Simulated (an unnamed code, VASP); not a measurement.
## One calculation of BAs, two programs

```
CELL_PARAMETERS angstrom
0.07165 2.42433 2.42433
2.42433 0.07165 2.42433
2.42433 2.42433 0.07165
ATOMIC_POSITIONS crystal
B 0.00000 0.00000 0.00000
As 0.75000 0.75000 0.75000
```

Change from the starting cell: equal xy, yz and zx shear strains of +3 %, crystal datasets.

Alike in both runs: task electric field gradients; functional LDA; k mesh 15 × 15 × 15; occupations fermi-dirac, width 0.03 eV; no spin polarisation.

|  | VASP | unnamed code |
| --- | --- | --- |
| version | VASP 6.6.1 | unnamed code |
| potentials or method | VASP PAW LDA potentials, release 64 (B, As), cutoff 420 eV | all-electron PAW with datasets made for the crystal, scalar-relativistic |

|  | VASP | unnamed code | unnamed code less VASP |
| --- | --- | --- | --- |
| rms of the force components (eV/Å) | 0.160 | 0.150 | -0.0095 |
| size of Vzz on the site where it differs most (V/Å²) | 36.0 | 34.9 | -1.17 |

LDA's correlation is that of Perdew and Zunger in VASP and of Perdew and Wang (1992) in the unnamed code. Atom by atom the forces differ by 0.010 eV/Å (rms over components). The unnamed code ran all-electron here, and VASP with PAW potentials.

Run times:

- unnamed code: 21 s of wall time on 1 thread of an Arm Neoverse V2, started by `dft run input.yaml --threads 1 --pin off --max-ram 3072MiB --backend cpu --events-out ev --progress --plain --runs-dir out`.

Each time is that of a single run on a shared host, so it is rough. A run may also have computed things that aren't shown. The unnamed code was a development build.
